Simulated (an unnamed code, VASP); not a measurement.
# Two plane-wave programs on BN

Contents of INCAR:

```
PREC     = Accurate       # precision mode
ENCUT    = 520            # plane-wave cutoff, eV
EDIFF    = 1E-7           # SCF threshold, eV
ISMEAR   = 0              # smearing method
SIGMA    = 0.05           # smearing width, eV
LREAL    = False          # projectors in reciprocal space
LASPH    = True           # aspherical terms in the spheres
NELM     = 60             # most SCF steps
ALGO     = Normal         # electronic algorithm
ISIF     = 2              # what is computed and relaxed
LWAVE    = False          # write WAVECAR
LCHARG   = True           # write CHGCAR
GGA      = CA             # functional
LELF     = True           # ELF
LVHAR    = True         
NBANDS   = 16             # bands
```

Contents of KPOINTS:

```
regular mesh
0
Gamma
  12 12 4
```

POSCAR

```
BN
1.0
    2.4684242954      0.0000000000      0.0000000000
   -1.2342121477      2.1377181471      0.0000000000
    0.0000000000      0.0000000000      6.6005665658
B N
2 2
Direct
    0.3333333333      0.6666666667      0.2500000000
    0.6666666667      0.3333333333      0.7500000000
    0.3333333333      0.6666666667      0.7500000000
    0.6666666667      0.3333333333      0.2500000000
```

Input for the unnamed code:

```yaml
crystal:
  lattice:
    - [2.4684242954, 0.0, 0.0]
    - [-1.2342121477, 2.1377181471, 0.0]
    - [0.0, 0.0, 6.6005665658]
  atoms:
    - { symbol: B, position: [0.3333333333, 0.6666666667, 0.25] }
    - { symbol: B, position: [0.6666666667, 0.3333333333, 0.75] }
    - { symbol: "N", position: [0.3333333333, 0.6666666667, 0.75] }
    - { symbol: "N", position: [0.6666666667, 0.3333333333, 0.25] }
basis:
  ecutwfc: 520.0
kpoints:
  mp_grid: { grid: [12, 12, 4] }
hamiltonian:
  xc: lda
  pseudopotentials: { kind: paw, paw: { folder: soft_1 } }
scf:
  occupations: { method: gaussian, width: 0.05 }
output:
  forces: true
  stress: true
  eigenvalues: true
```

Alike in both runs: task single point; functional LDA; k mesh 12 × 12 × 4; occupations gaussian, width 0.05 eV; no spin polarisation.

```csv
,VASP,unnamed code
version,VASP 6.6.1,unnamed code
potentials or method,"VASP PAW LDA potentials, release 64 (B, N), cutoff 520 eV","scalar-relativistic, plane waves, PAW"
valence electrons in the cell,16,16
```

VASP gave:

| Quantity | Value |
| --- | --- |
| gap on the k mesh at the Fermi level (eV) | 4.13 |
| least direct gap on the mesh (eV) | 4.59 |
| pressure (GPa) | 6.7 |
| traceless stress, the component that is largest in VASP (GPa) | -7.28 |

**Question.** Which values does the unnamed code return?

**Answer.** gap on the k mesh at the Fermi level (eV): 4.14; least direct gap on the mesh (eV): 4.60; pressure (GPa): 6.1; traceless stress, the component that is largest in VASP (GPa): -6.48.

LDA's correlation is that of Perdew and Zunger in VASP and of Perdew and Wang (1992) in the unnamed code.

How long it took:

- unnamed code: 1.3 s of wall time on 1 thread of an Intel Xeon 6975P-C (Granite Rapids), started by `dft run input.yaml --threads 1 --pin off --max-ram 2048MiB --backend cpu --events-out ev --progress --plain --runs-dir out`.

Each run was timed once on a shared host, so it is rough. A run may also have computed things that aren't shown. The unnamed code was a development build. These times show the scale of the cost.
